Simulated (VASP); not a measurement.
# Mg6HO6 in VASP: notebook, part 2 of 2

VASP 6.6.1. Earlier steps stand in the parts before.

## 4. Single point, LDA

Input file INCAR:

```
SYSTEM = Mg6HO6
ALGO = Normal ; EDIFF = 1E-6
ENCUT = 520 ; GGA = CA
ISIF = 2 ; ISMEAR = 0
LASPH = .True. ; LCHARG = .True.
LELF = .True. ; LREAL = Auto
LVHAR = .True. ; LWAVE = .False.
NBANDS = 68 ; NELM = 60
PREC = Accurate ; SIGMA = 0.02
```

Input file KPOINTS:

```
k-points
0
Gamma
  2 2 1
  0 0 0
```

Input file POSCAR:

```
Mg6HO6
1.0
    6.0337420000      0.0000000000      0.0000000000
    3.0168710000      5.2253740000      0.0000000000
    0.0000000000      0.0000000000     18.1581620000
Mg O H
12 12 2
Direct
    0.0000000000      0.0000000000      0.0550717082
    0.0000000829      0.5000000000      0.0550717082
    0.5000000000      0.0000000000      0.0550717082
    0.5000000829      0.5000000000      0.0550717082
    0.6679318827      0.6674134713      0.1952127644
    0.6658934942      0.1654294984      0.1967213972
    0.1659596410      0.6654650940      0.1967651241
    0.1679934052      0.1672842939      0.1952088543
    0.3357979258      0.3349599474      0.3315989250
    0.3345443252      0.8332278225      0.3266725454
    0.8343332590      0.3332192107      0.3264047319
    0.8359266900      0.8350430036      0.3315837253
    0.3333332824      0.8333332695      0.1228997186
    0.3333333652      0.3333332695      0.1228997186
    0.8333332824      0.8333332695      0.1228997186
    0.8333333652      0.3333332695      0.1228997186
    0.9988977287      0.4980759272      0.2524448234
    1.0018090540      0.0013870777      0.2510016708
    0.5019717919      0.5012858410      0.2509913724
    0.4987950213     -0.0018988115      0.2525190050
    0.6719182161      0.1710974181      0.3755466550
    0.6676123181      0.6658354024      0.3775238926
    0.1670379466      0.1662636971      0.3775922916
    0.1719500287      0.6709998174      0.3755565679
    0.1563257030      0.1563348384      0.4305442919
   -0.3405936840      0.6541424595      0.4304916434
```

Potentials or basis: VASP PAW LDA potentials, release 64 (Mg, O, H).

The run is started by

```bash
$ cat potpaw_LDA.64/Mg/POTCAR potpaw_LDA.64/O/POTCAR potpaw_LDA.64/H/POTCAR > POTCAR
$ mpirun -np 1 vasp_std > vasp.out
```

OUTCAR:

```text
SYSTEM = Mg6HO6
   EDIFF = 1E-6
   ENCUT = 520
   GGA = CA
   ISIF = 2
   ISMEAR = 0
   LASPH = .True.
   LREAL = Auto
   NELM = 60
   PREC = Accurate

 ion  position               nearest neighbor table
   1  0.000  0.000  0.055-  16 2.13  13 2.13  15 2.13   4 3.02   2 3.02   3 3.02   3 3.02   2 3.02
                             4 3.02   8 3.09   6 3.11   7 3.11
   2  0.000  0.500  0.055-  15 2.13  14 2.13  16 2.13   1 3.02   3 3.02   4 3.02   4 3.02   3 3.02
                             1 3.02   5 3.08   8 3.08   7 3.10
   3  0.500  0.000  0.055-  14 2.13  15 2.13  13 2.13   2 3.02   4 3.02   1 3.02   1 3.02   4 3.02
                             2 3.02   8 3.08   5 3.08   6 3.10
   4  0.500  0.500  0.055-  13 2.13  16 2.13  14 2.13   3 3.02   1 3.02   2 3.02   2 3.02   1 3.02
                             3 3.02   5 3.09   7 3.11   6 3.11
   5  0.668  0.667  0.195-  19 2.01  20 2.02  17 2.02  15 2.17  16 2.18  13 2.19  11 2.95  10 2.96
                             6 3.00   7 3.00   8 3.02   8 3.02  12 3.03   7 3.03   6 3.04   2 3.08
   6  0.666  0.165  0.197-  19 2.01  18 2.01  20 2.02  15 2.19  14 2.19  16 2.21  11 2.94   9 3.00
                            12 3.00   8 3.00   5 3.00   7 3.02   7 3.02   5 3.04   8 3.04   3 3.10
   7  0.166  0.665  0.197-  18 2.01  19 2.01  17 2.02  14 2.19  15 2.20  13 2.21  10 2.94  12 2.99
                             9 3.00   5 3.00   8 3.00   6 3.02   6 3.02   8 3.03   5 3.03   2 3.10
   8  0.168  0.167  0.195-  18 2.01  17 2.02  20 2.02  14 2.17  13 2.18  16 2.19  11 2.95  10 2.96
                             6 3.00   7 3.00   5 3.02   5 3.02   7 3.03   9 3.03   6 3.04   3 3.08
   9  0.336  0.335  0.332-  24 1.93  21 1.93  23 1.95  19 2.27  20 2.27  17 2.27   6 3.00   7 3.00
                            10 3.00  11 3.00  12 3.02  12 3.02  10 3.03  11 3.03   8 3.03
  10  0.335  0.833  0.327-  24 1.92  22 1.97  23 1.97  20 2.18  19 2.21  18 2.22   7 2.94   5 2.96
                             8 2.96   9 3.00  12 3.00  11 3.02  11 3.02  12 3.03   9 3.03
  11  0.834  0.333  0.326-  21 1.92  22 1.97  23 1.97  17 2.18  18 2.21  19 2.21   6 2.94   8 2.95
                             5 2.95  12 3.00   9 3.00  10 3.02  10 3.02   9 3.03  12 3.03
  12  0.836  0.835  0.332-  24 1.93  21 1.93  22 1.95  18 2.27  20 2.27  17 2.27   7 2.99   6 3.00
                            11 3.00  10 3.00   9 3.02   9 3.02  10 3.03  11 3.03   5 3.03
  13  0.333  0.833  0.123-   4 2.13   1 2.13   3 2.13   8 2.18   5 2.19   7 2.21
  14  0.333  0.333  0.123-   3 2.13   2 2.13   4 2.13   8 2.17   7 2.19   6 2.19
  15  0.833  0.833  0.123-   2 2.13   3 2.13   1 2.13   5 2.17   6 2.19   7 2.20
  16  0.833  0.333  0.123-   1 2.13   4 2.13   2 2.13   5 2.18   8 2.19   6 2.21
[... 214 lines left out ...]

 Free energy of the ion-electron system (eV)
  ---------------------------------------------------
  ext. energy  EPLUGINS =         0.00000000
  ---------------------------------------------------
  free energy    TOTEN  =      -153.18749333 eV

  energy without entropy =     -153.17158337  energy(sigma->0) =     -153.17953835

 E-fermi :  -1.7468     XC(G=0):  -5.8088

 val. band max:       -1.7517364349   @ k =   0.5000   0.5000   0.0000
 cond. band min:      -1.7110386855   @ k =   0.0000   0.0000   0.0000
 fundamental gap:      0.0406977494
 Fermi energy:        -1.7468343133

 k-point     1 :       0.0000    0.0000    0.0000
  band No.  band energies     occupation
      1     -19.8081      2.00000
      2     -19.6346      2.00000
      3     -19.3240      2.00000
      4     -18.8997      2.00000
      5     -18.8987      2.00000
      6     -18.8971      2.00000
[... 245 lines left out ...]
     60       5.0494      0.00000
     61       5.1887      0.00000
 [bands above 61 left out]

------------------------ aborting loop because EDIFF is reached ----------------------------------------

  FORCE on cell =-STRESS in cart. coord.  units (eV):
  Direction    XX          YY          ZZ          XY          YZ          ZX
  --------------------------------------------------------------------------------------
  -------------------------------------------------------------------------------------
  Total       -3.2026473     -4.5943729     -9.5715690      1.1637821      0.0697079     -0.0110278
  in kB       -8.9627998    -12.8576269    -26.7866075      3.2569138      0.1950816     -0.0308621
  external PRESSURE =     -16.2023447 kB  Pullay stress =       0.0000000 kB

 VOLUME and BASIS-vectors are now :
 -----------------------------------------------------------------------------
  energy-cutoff  :      520.00
  volume of cell :      572.50
      direct lattice vectors                 reciprocal lattice vectors
     6.033742000  0.000000000  0.000000000     0.165734630 -0.095686931  0.000000000
     3.016871000  5.225374000  0.000000000     0.000000000  0.191373861  0.000000000
     0.000000000  0.000000000 18.158162000     0.000000000  0.000000000  0.055071653

 POSITION                                       TOTAL-FORCE (eV/Angst)
 -----------------------------------------------------------------------------------
      0.00000      0.00000      1.00000        -0.030625     -0.018612      1.736129
      1.50844      2.61269      1.00000         0.030403      0.017089      1.665415
      3.01687      0.00000      1.00000         0.029885      0.016744      1.663178
      4.52531      2.61269      1.00000        -0.030960     -0.017583      1.736619
      6.04363      3.48749      3.54471        -0.002179     -0.002821     -0.033720
      4.51691      0.86443      3.57210         0.002930      0.001923     -0.028937
[... 18 lines left out ...]
      1.41487      0.81691      7.81789        -0.016918     -0.012886      0.161539
      5.95215      3.41814      7.81694        -0.025000     -0.003080      0.166586
 -----------------------------------------------------------------------------------
    total drift:                                0.006335      0.001735      0.023107

  FREE ENERGIE OF THE ION-ELECTRON SYSTEM (eV)
  ---------------------------------------------------
  free  energy   TOTEN  =      -153.1874933286 eV

  energy  without entropy=     -153.1715833680  energy(sigma->0) =     -153.17953835
```

OSZICAR:

```text
N       E                     dE             d eps       ncg     rms          rms(c)
DAV:   1     0.801385721036E+03    0.80139E+03   -0.40953E+04   544   0.118E+03
DAV:   2    -0.430976707102E+02   -0.84448E+03   -0.79855E+03   732   0.285E+02
DAV:   3    -0.180154997177E+03   -0.13706E+03   -0.13617E+03   664   0.120E+02
[... 28 lines left out ...]
DAV:  32    -0.153187481634E+03   -0.15375E-04   -0.97779E-07   432   0.372E-03    0.107E-02
DAV:  33    -0.153187487726E+03   -0.60918E-05   -0.45086E-07   404   0.335E-03    0.279E-03
DAV:  34    -0.153187491011E+03   -0.32844E-05   -0.32442E-07   424   0.228E-03    0.679E-03
DAV:  35    -0.153187492538E+03   -0.15278E-05   -0.10876E-07   412   0.984E-04    0.701E-03
DAV:  36    -0.153187493329E+03   -0.79021E-06   -0.61056E-08   404   0.817E-04
   1 F= -.15318749E+03 E0= -.15317954E+03  d E =-.159100E-01
```

Wall time 4.9 min (1 thread of Intel Xeon 6975P-C (Granite Rapids), shared host); peak memory 0.53 GiB.

What came out:

| Item | Value |
| --- | --- |
| Free energy | -153.1875 eV |
| Largest force | 1.737 eV/Å |
| Band gap on the k mesh | zero (bands 49 and 50 overlap by 0.04 eV) |

Forces on the atoms (eV/Å):
```
Mg  -0.031 -0.019  1.736
Mg   0.030  0.017  1.665
Mg   0.030  0.017  1.663
Mg  -0.031 -0.018  1.737
Mg  -0.002 -0.003 -0.034
Mg   0.003  0.002 -0.029
Mg   0.004  0.001 -0.030
Mg  -0.003  0.000 -0.033
Mg  -0.031 -0.019 -0.065
Mg   0.007  0.007 -0.050
Mg   0.009  0.001 -0.046
Mg  -0.032 -0.020 -0.069
O    0.018  0.008 -1.691
O   -0.008 -0.010 -1.540
O   -0.010 -0.007 -1.539
O    0.017  0.007 -1.695
O   -0.011 -0.004  0.031
O   -0.006 -0.006  0.031
O   -0.008 -0.003  0.032
O   -0.009 -0.004  0.031
O    0.021  0.015 -0.013
O    0.033  0.022 -0.202
O    0.031  0.018 -0.208
O    0.019  0.012 -0.011
H   -0.017 -0.013  0.162
H   -0.025 -0.003  0.167
```

Caveat: the k points lie up to 0.60 Å⁻¹ apart; there is no dipole correction, which matters where the two faces differ.

The gap in the log of VASP goes by the Fermi energy; the results here count the filled bands.